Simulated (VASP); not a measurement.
A run of VASP 6.6.1 is set up as follows.

INCAR

```
SYSTEM = Zr
PREC = Accurate
ENCUT = 600
EDIFF = 1E-8
ISMEAR = -1
SIGMA = 0.05
LREAL = .False.
LASPH = .True.
NELM = 100
ALGO = Normal
ISIF = 3
LWAVE = .False.
LCHARG = .True.
GGA = PS
NBANDS = 19
IBRION = 6
NFREE = 2
POTIM = 0.015
NSW = 1
```

Contents of KPOINTS:

```
Automatic mesh
0
Gamma
  7 7 4
  0 0 0
```

File POSCAR:

```
Zr
1.0
    3.2320000000      0.0000000000      0.0000000000
   -1.6160000000      2.7989941050      0.0000000000
    0.0000000000      0.0000000000      5.1470000000
Zr
2
Direct
    0.6666666667      0.3333333333      0.7500000000
    0.3333333333      0.6666666667      0.2500000000
```

Potentials or basis: VASP PAW PBE potentials, release 64 (Zr_sv).

Command:

```console
$ cat potpaw_PBE.64/Zr_sv/POTCAR > POTCAR
$ mpirun -np 1 vasp_std > vasp.out
```

Q: What does it give for the Voigt bulk modulus?

A: 89 GPa.

Q: Estimate the highest phonon frequency at Γ.

A: 131 cm⁻¹.

Elastic tensor in Voigt notation (GPa, in the Cartesian axes of the cell as first typed):
```
 43 158  64   0   0   0
158  43  64   0   0   0
 64  64 139   0   0   0
  0   0   0  20   0   0
  0   0   0   0  20   0
  0   0   0   0   0 -58
```

Pressure term: the cell is under a tension of 3.2 GPa (a pressure of −3.2 GPa), the mean of the first three numbers on OUTCAR's first "in kB" line. By convention, VASP's IBRION = 6 tables give the curvature of the energy in logarithmic strain, while the moduli and stability follow from the slopes of stress against strain. In a stressed cell the two differ by the pressure in the nine constants of the upper-left block (C11, C12, …, C33). So 3.2 GPa was taken from those nine, and the others, such as C44, are unchanged. That makes C11 43 GPa in place of 46, and the Voigt bulk modulus 89 GPa in place of 92.

Caveat: the cell is under stress, which shifts elastic constants; the elastic tensor has a negative eigenvalue, so either the cell is unstable as it stands or the mesh is too thin; the PAW data sets were made with another functional, which shifts forces and pressure a little.

The PBEsol elastic-constant run behind this (2 atoms in its input) took 6.2 min (wall time) on one MPI rank of Intel Xeon 6975P-C (Granite Rapids). The host was shared with other jobs, which can slow a run.
